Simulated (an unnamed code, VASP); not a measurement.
# CoPtO2: VASP beside the unnamed code

```xyz
4
Lattice="1.4051 0.8112 5.8989 -1.4051 0.8112 5.8989 0.0000 -1.6225 5.8989" Properties=species:S:1:pos:R:3 pbc="T T T"
Co    0.0000    0.0000    8.8483
Pt    0.0000    0.0000    0.0000
O     0.0000    0.0000   15.7104
O     0.0000    0.0000    1.9862
```

Alike in both runs: functional PBEsol; k mesh 18 × 18 × 18; occupations gaussian, width 0.1 eV; no spin polarisation.

The unnamed code relaxed the structure, and its values are those at the end. VASP's run is a single point on that final structure, the one shown.

|  | VASP | unnamed code |
| --- | --- | --- |
| version | VASP 6.6.1 | unnamed code |
| potentials or method | VASP PAW PBE potentials, release 64 (Co, Pt, O) | scalar-relativistic, plane waves, PAW |
| plane-wave cutoff (eV) | 520 | 420 |
| valence electrons in the cell | 31 | 47 |

```csv
,VASP,unnamed code,unnamed code less VASP
gap on the k mesh at the Fermi level (eV),none,none,-
pressure (GPa),0.1,0.0,-0.10
```

VASP's potentials were made for PBE, not for PBEsol. A gap of «none» marks a metal or a gap that the smearing closes. With one functional, cell and mesh, what is left measures potentials, basis and numerics. VASP's potentials hold 31 valence electrons a cell and the unnamed code's 47, so a difference there can come from the potentials and not from the codes.

Spin-orbit coupling is off throughout.

Cost of the runs:

- unnamed code: 135 s of wall time on 2 threads of an Arm Neoverse V1, started by `dft run input.yaml --threads 2 --pin off --max-ram 5120MiB --backend cpu --events-out ev --progress --plain --runs-dir out`.

Each time is that of a single run on a shared host, so it is rough. The unnamed code's time covers its whole relaxation, of 8 steps. The unnamed code was a development build.
